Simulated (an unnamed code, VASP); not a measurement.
RbBr: VASP beside the unnamed code

```
Rb Br
1.0
    -0.03427    3.41036    3.41036
     3.41036   -0.03427    3.41036
     3.41036    3.41036   -0.03427
Rb Br
1 1
Direct
  0.00000 0.00000 0.00000
  0.50000 0.50000 0.50000
```

Change from the starting cell: equal xy, yz and zx shear strains of -1 %, crystal datasets.

Alike in both runs: task electric field gradients; functional PBEsol; k mesh 7 × 7 × 7; occupations fermi-dirac, width 0.03 eV; no spin polarisation.

```csv
,VASP,unnamed code
version,VASP 6.6.1,unnamed code
potentials or method,"VASP PAW PBE potentials, release 64 (Rb_sv, Br), cutoff 520 eV","all-electron PAW with datasets made for the crystal, scalar-relativistic"
```

```csv
,VASP,unnamed code,unnamed code less VASP
gap on the k mesh at the Fermi level (eV),4.19,4.20,+0.003
pressure (GPa),0.0,-0.1,-0.04
size of Vzz on the site where it differs most (V/Å²),1.8,2.2,+0.37
```

VASP's potentials were made for PBE, not for PBEsol. The unnamed code ran all-electron here, and VASP with PAW potentials.

How long it took:

- unnamed code: 4.3 s of wall time on 1 thread of an Arm Neoverse V2, started by `dft run input.yaml --threads 1 --pin off --max-ram 3072MiB --backend cpu --events-out ev --progress --plain --runs-dir out`.

Each run was timed once on a host shared with other jobs, which can slow it. A run may also have computed things that aren't shown. The unnamed code was a development build. These times show the scale of the cost.
